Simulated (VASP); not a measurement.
# Na (Im-3m) in VASP: single point with PBEsol

Aim: the single point of Na with PBEsol.

Program: VASP 6.6.1. These are calculated values, not measurements. Logs are shortened: lines on timing, memory, paths and dates and some standing lists are left out, and cuts for length are marked.

### Step 1. The cell of the first run

Symmetry: Im-3m, No. 229, cubic system. Conventional cell: a = 4.227 Å, b = 4.227 Å, c = 4.227 Å, α = 90.00°, β = 90.00°, γ = 90.00°. Na (site symmetry m-3m) has 14 Na at 3.66 to 4.23 Å within 4.8 Å.

### Step 2. Single point, PBEsol (37.77 Å³/atom)

File INCAR:

```
SYSTEM = Na
PREC = Accurate
ENCUT = 500
EDIFF = 1E-6
ISMEAR = 0
SIGMA = 0.05
LREAL = .FALSE.
LASPH = .TRUE.
NELM = 120
ALGO = Normal
ISIF = 2
LWAVE = .FALSE.
LCHARG = .FALSE.
GGA = PS
NBANDS = 10
GGA_COMPAT = .FALSE.
```

File KPOINTS:

```
regular mesh
0
G
  14 14 14
  0 0 0
```

File POSCAR:

```
Na
1.0
   -2.1135486314      2.1135486314      2.1135486314
    2.1135486314     -2.1135486314      2.1135486314
    2.1135486314      2.1135486314     -2.1135486314
Na
1
Direct
    0.0000000000      0.0000000000      0.0000000000
```

Potentials or basis: VASP PAW PBE potentials, release 64 (Na_pv).

On the command line:

```
$ cat potpaw_PBE.64/Na_pv/POTCAR > POTCAR
$ mpirun -np 1 vasp_std > vasp.out
```

OUTCAR:

```text
SYSTEM = Na
   PREC = Accurate
   ENCUT = 500
   EDIFF = 1E-6
   ISMEAR = 0
   LREAL = .FALSE.
   LASPH = .TRUE.
   NELM = 120
   ISIF = 2
   GGA = PS

 ion  position               nearest neighbor table
   1  0.000  0.000  0.000-

  LATTYP: Found a body centered cubic cell.
 ALAT       =     4.2270972628

  Lattice vectors:

 A1 = (  -2.1135486314,   2.1135486314,   2.1135486314)
 A2 = (   2.1135486314,  -2.1135486314,   2.1135486314)
 A3 = (   2.1135486314,   2.1135486314,  -2.1135486314)

Analysis of symmetry for initial positions (statically):
=====================================================================
 Subroutine PRICEL returns:
 Original cell was already a primitive cell.

 Routine SETGRP: Setting up the symmetry group for a
 body centered cubic supercell.

 Subroutine GETGRP returns: Found 48 space group operations
 (whereof 48 operations were pure point group operations)
 out of a pool of 48 trial point group operations.

The static configuration has the point symmetry O_h .

Analysis of symmetry for dynamics (positions and initial velocities):
=====================================================================
 Subroutine PRICEL returns:
 Original cell was already a primitive cell.

 Routine SETGRP: Setting up the symmetry group for a
 body centered cubic supercell.

 Subroutine GETGRP returns: Found 48 space group operations
 (whereof 48 operations were pure point group operations)
 out of a pool of 48 trial point group operations.

The dynamic configuration has the point symmetry O_h .

 Subroutine INISYM returns: Found 48 space group operations
 (whereof 48 operations are pure point group operations),
 and found     1 'primitive' translations

----------------------------------------------------------------------------------------

                                     Primitive cell

  volume of cell :      37.7656

  direct lattice vectors                    reciprocal lattice vectors
    -2.113548631  2.113548631  2.113548631     0.000000000  0.236568959  0.236568959
     2.113548631 -2.113548631  2.113548631     0.236568959  0.000000000  0.236568959
     2.113548631  2.113548631 -2.113548631     0.236568959  0.236568959  0.000000000

  length of vectors
     3.660773614  3.660773614  3.660773614     0.334559031  0.334559031  0.334559031

  position of ions in fractional coordinates (direct lattice)
     0.000000000  0.000000000  0.000000000

  ion indices of the primitive-cell ions
   primitive index   ion index
                 1           1

----------------------------------------------------------------------------------------

 KPOINTS: regular mesh

Automatic generation of k-mesh.
 Grid dimensions read from file:
 generate k-points for:   14   14   14

 Generating k-lattice:

  Cartesian coordinates                     Fractional coordinates (reciprocal lattice)
     0.000000000  0.016897783  0.016897783     0.071428571  0.000000000  0.000000000
     0.016897783  0.000000000  0.016897783     0.000000000  0.071428571  0.000000000
     0.016897783  0.016897783  0.000000000     0.000000000  0.000000000  0.071428571

  Length of vectors
     0.023897074  0.023897074  0.023897074

  Shift w.r.t. Gamma in fractional coordinates (k-lattice)
     0.000000000  0.000000000  0.000000000

 Subroutine IBZKPT returns following result:
 ===========================================

 Found    104 irreducible k-points:

 Following reciprocal coordinates:
            Coordinates               Weight
  0.000000  0.000000  0.000000      1.000000
  0.071429  0.000000  0.000000     12.000000
  0.142857  0.000000  0.000000     12.000000
  0.214286  0.000000  0.000000     12.000000
  0.285714  0.000000  0.000000     12.000000
  0.357143  0.000000  0.000000     12.000000
[... 16 lines left out ...]
  0.285714  0.285714  0.000000     24.000000
  0.357143  0.285714  0.000000     24.000000
 [... further k-points ...]
   k-points           NKPTS =    104   k-points in BZ     NKDIM =    104   number of bands    NBANDS=     10
   number of dos      NEDOS =    301   number of ions     NIONS =      1
   total plane-waves  NPLWV =  21952
   dimension x,y,z NGX =    28 NGY =   28 NGZ =   28
   dimension x,y,z NGXF=    56 NGYF=   56 NGZF=   56
   ions per type =               1
   NGX,Y,Z   is equivalent  to a cutoff of  12.72, 12.72, 12.72 a.u.
   NGXF,Y,Z  is equivalent  to a cutoff of  25.43, 25.43, 25.43 a.u.
 SYSTEM =  Na
   PREC   = accura    normal or accurate (medium, high low for compatibility)
   ISTART =      0    job   : 0-new  1-cont  2-samecut
   ICHARG =      2    charge: 1-file 2-atom 10-const
   ISPIN  =      1    spin polarized calculation?
   LNONCOLLINEAR =      F non collinear calculations
   LSORBIT =      F    spin-orbit coupling
   LASPH  =      T    aspherical Exc in radial PAW
   ENCUT  =  500.0 eV  36.75 Ry    6.06 a.u.   6.67  6.67  6.67*2*pi/ulx,y,z
   NELM   =    120;   NELMIN=  2; NELMDL= -5     # of ELM steps
   EDIFF  = 0.1E-05   stopping-criterion for ELM
   LREAL  =      F    real-space projection
   EDIFFG = 0.1E-04   stopping-criterion for IOM
   NSW    =      0    number of steps for IOM
   IBRION =     -1    ionic relax: 0-MD 1-quasi-New 2-CG
   NFREE  =      0    steps in history (QN), initial steepest desc. (CG)
   ISIF   =      2    stress and relaxation
   ISYM   =      2    0-nonsym 1-usesym 2-fastsym
   POTIM  = 0.5000    time-step for ionic-motion
   TEBEG  =    0.0;   TEEND  =   0.0 temperature during run
   PSTRESS=    0.0 pullay stress
   NELECT =       7.0000    total number of electrons
   NUPDOWN=      -1.0000    fix difference up-down
   EMIN   =  10.00;   EMAX   =-10.00  energy-range for DOS
   EFERMI =   0.00;   METHOD = LEGACY
   ISMEAR =     0;   SIGMA  =   0.05  broadening in eV -4-tet -1-fermi 0-gaus
   EFERMI_NEDOS =   21; number of points for ismear=-14 and -15
   IALGO  =     38    algorithm
   IMIX   =      4    mixing-type and parameters
     AMIX     =   0.40;   BMIX     =  1.00
     AMIX_MAG =   1.60;   BMIX_MAG =  1.00
  volume/ion in A,a.u.               =      37.77       254.86
  Fermi-wavevector in a.u.,A,eV,Ry     =   0.933416  1.763901 11.854287  0.871266
  Thomas-Fermi vector in A             =   2.060115
   LORBIT       =      0    0 simple, 1 ext, 2 COOP (PROOUT), +10 PAW based schemes
   GGA     = PS    functional components
   LHFCALC =     F    Hartree Fock is set to
   AEXX    =    0.0000 exact exchange contribution
   IVDW    =     0    specifies the selected vdW correction
   LEPSILON=     F    determine dielectric tensor
   LRPA    =     F    only Hartree local field effects (RPA)
 non-spin polarized calculation
 Gauss-broadening in eV      SIGMA  =   0.05
  energy-cutoff  :      500.00
  volume of cell :       37.77
 maximum number of plane-waves:       976
   NGX = 13   NGY = 13   NGZ = 13

 number of electron       7.0000011 magnetization

 Free energy of the ion-electron system (eV)
  ---------------------------------------------------
  ext. energy  EPLUGINS =         0.00000000
  ---------------------------------------------------
  free energy    TOTEN  =        -1.39778206 eV

  energy without entropy =       -1.39662879  energy(sigma->0) =       -1.39720542

 E-fermi :   0.2170     XC(G=0):  -6.4525

 val. band max:        0.2010588380   @ k =  -0.3571   0.4286   0.1429
 cond. band min:       0.2807081896   @ k =   0.3571   0.0714   0.0714
 fundamental gap:      0.0796493516
 Fermi energy:         0.2170296767

 k-point     1 :       0.0000    0.0000    0.0000
  band No.  band energies     occupation
      1     -24.5469      2.00000
      2     -24.5469      2.00000
      3     -24.5469      2.00000
      4      -2.9850      2.00000
      5      11.8654      0.00000
      6      11.8655      0.00000
      7      11.8655      0.00000
      8      12.8593      0.00000
      9      12.8593      0.00000
     10      13.3935      0.00000

 k-point     2 :       0.0714    0.0000    0.0000
  band No.  band energies     occupation
      1     -24.5485      2.00000
      2     -24.5474      2.00000
      3     -24.5469      2.00000
      4      -2.8963      2.00000
      5      10.6807      0.00000
      6      11.2917      0.00000
      7      11.5085      0.00000
      8      12.1295      0.00000
      9      12.3392      0.00000
     10      13.6684      0.00000

 k-point     3 :       0.1429    0.0000    0.0000
  band No.  band energies     occupation
      1     -24.5533      2.00000
      2     -24.5490      2.00000
      3     -24.5468      2.00000
      4      -2.6309      2.00000
      5       8.8279      0.00000
      6      10.4512      0.00000
      7      10.8939      0.00000
      8      11.3049      0.00000
      9      12.0379      0.00000
     10      13.8171      0.00000

 k-point     4 :       0.2143    0.0000    0.0000
  band No.  band energies     occupation
      1     -24.5601      2.00000
      2     -24.5513      2.00000
      3     -24.5468      2.00000
      4      -2.1916      2.00000
      5       7.0460      0.00000
      6       9.7164      0.00000
      7      10.3281      0.00000
      8      10.6207      0.00000
      9      11.6156      0.00000
     10      14.1635      0.00000
[... 222 lines left out ...]
 k-point    22 :       0.3571    0.2143    0.0000
  band No.  band energies     occupation
      1     -24.5757      2.00000
      2     -24.5630      2.00000
      3     -24.5503      2.00000
      4       1.1678      0.00000
      5       2.4090      0.00000
      6       4.7843      0.00000
      7       8.3215      0.00000
      8      11.5260      0.00000
      9      13.7144      0.00000
     10      14.5370      0.00000

 k-point    23 :       0.2857    0.2857    0.0000
  band No.  band energies     occupation
      1     -24.5739      2.00000
      2     -24.5648      2.00000
      3     -24.5508      2.00000
      4       1.0990      0.00000
      5       3.1356      0.00000
      6       3.8993      0.00000
      7       8.2396      0.00000
      8      12.2007      0.00000
      9      12.9749      0.00000
     10      14.8917      0.00000

 k-point    24 :       0.3571    0.2857    0.0000
  band No.  band energies     occupation
      1     -24.5725      2.00000
      2     -24.5674      2.00000
      3     -24.5510      2.00000
      4       1.9440      0.00000
      5       2.3524      0.00000
      6       3.6078      0.00000
      7       8.1593      0.00000
      8      12.3673      0.00000
      9      13.2556      0.00000
     10      14.3236      0.00000

 [... further k-points ...]

------------------------ aborting loop because EDIFF is reached ----------------------------------------

  FORCE on cell =-STRESS in cart. coord.  units (eV):
  Direction    XX          YY          ZZ          XY          YZ          ZX
  --------------------------------------------------------------------------------------
  -------------------------------------------------------------------------------------
  Total       -0.0772904     -0.0772904     -0.0772904      0.0000000      0.0000000      0.0000000
  in kB       -3.2789833     -3.2789833     -3.2789833      0.0000000      0.0000000      0.0000000
  external PRESSURE =      -3.2789833 kB  Pullay stress =       0.0000000 kB

 VOLUME and BASIS-vectors are now :
 -----------------------------------------------------------------------------
  energy-cutoff  :      500.00
  volume of cell :       37.77
      direct lattice vectors                 reciprocal lattice vectors
    -2.113548631  2.113548631  2.113548631     0.000000000  0.236568959  0.236568959
     2.113548631 -2.113548631  2.113548631     0.236568959  0.000000000  0.236568959
     2.113548631  2.113548631 -2.113548631     0.236568959  0.236568959  0.000000000

 POSITION                                       TOTAL-FORCE (eV/Angst)
 -----------------------------------------------------------------------------------
      0.00000      0.00000      0.00000         0.000000      0.000000     -0.000000
 -----------------------------------------------------------------------------------
    total drift:                               -0.000000     -0.000000     -0.000000

  FREE ENERGIE OF THE ION-ELECTRON SYSTEM (eV)
  ---------------------------------------------------
  free  energy   TOTEN  =        -1.3977820553 eV

  energy  without entropy=       -1.3966287939  energy(sigma->0) =       -1.39720542
```

It used 24 s of CPU time on 1 thread of Intel Xeon 8481C (shared host).

Results:

```
Free energy            : -1.3978 eV
Pressure               : -0.3 GPa
Band gap on the k mesh : zero (an odd number of electrons rules out a gap without spin polarisation)
```

Caveat: the PAW data sets were made with another functional, which shifts forces and pressure a little.

The gap in the log of VASP goes by the Fermi energy; the results here count the filled bands.